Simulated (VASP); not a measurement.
A run of VASP 6.6.1 is set up as follows.

INCAR

```
SYSTEM = BaTiO3
PREC = Accurate
ENCUT = 600
EDIFF = 1E-6
ISMEAR = 0
SIGMA = 0.02
LREAL = .False.
LASPH = .True.
NELM = 120
ALGO = Normal
ISIF = 2
LWAVE = .False.
LCHARG = .True.
GGA = PE
LELF = .True.
LVHAR = .True.
NBANDS = 28
GGA_COMPAT = .False.
```

Contents of KPOINTS:

```
regular mesh
0
Gamma
  8 8 8
  0 0 0
```

POSCAR

```
BaTiO3
1.0
    4.0194531618      0.0000000000      0.0000000000
    0.0000000000      4.0194531618      0.0000000000
    0.0000000000      0.0000000000      4.0194531618
Ba Ti O
1 1 3
Direct
    0.0000000000      0.0000000000      0.0000000000
    0.5000000000      0.5000000000      0.5000000000
    0.5000000000      0.5000000000      0.0000000000
    0.0000000000      0.5000000000      0.5000000000
    0.5000000000      0.0000000000      0.5000000000
```

Potentials or basis: VASP PAW PBE potentials, release 64 (Ba_sv, Ti_sv, O).

Command:

```sh
$ cat potpaw_PBE.64/Ba_sv/POTCAR potpaw_PBE.64/Ti_sv/POTCAR potpaw_PBE.64/O/POTCAR > POTCAR
$ mpirun -np 1 vasp_std > vasp.out
```

Question: Predict the band gap on the k mesh.

Answer: 1.72 eV (least direct gap 1.88 eV).

Question: Estimate the pressure.

Answer: 1.5 GPa.

Caveat: spin-orbit coupling is left out, which moves the levels of the heavy elements. A k mesh can miss the band edges.

Time and hardware: the PBE single point behind this (5 atoms in its input) took 59 s on one MPI rank of Intel Xeon 8481C. The host was shared, so the time is rough.
